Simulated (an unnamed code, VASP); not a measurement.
## Two plane-wave programs on ZrS

```
Zr S
1.0
     0.00000    2.62500    2.62500
     2.62500    0.00000    2.62500
     2.62500    2.62500    0.00000
Zr S
1 1
Cartesian
  -0.2500 0.0000 0.0000
  2.6250 2.6250 2.6250
```

Change from the starting cell: all Zr atoms moved -0.250 Å, as atom 1 along Cartesian [1 0 0].

Alike in both runs: task single point; functional r2SCAN; k mesh 16 × 16 × 16; occupations gaussian, width 0.15 eV; no spin polarisation.

```csv
,VASP,unnamed code
version,VASP 6.6.1,unnamed code
potentials or method,"VASP PAW PBE potentials, release 64 (Zr_sv, S)","scalar-relativistic, plane waves, PAW"
plane-wave cutoff (eV),520,500
valence electrons in the cell,18,18
```

```tsv
	VASP	unnamed code	unnamed code less VASP
gap on the k mesh at the Fermi level (eV)	none	none	-
pressure (GPa)	1.8	1.8	0.00
traceless stress, the component that is largest in VASP (GPa)	9.63	9.58	-0.055
rms of the force components (eV/Å)	1.029	1.025	-0.0039
```

VASP's potentials were made for PBE, not for r2SCAN. Atom by atom the forces differ by 0.004 eV/Å (rms over components). A gap of «none» marks a metal or a gap that the smearing closes.
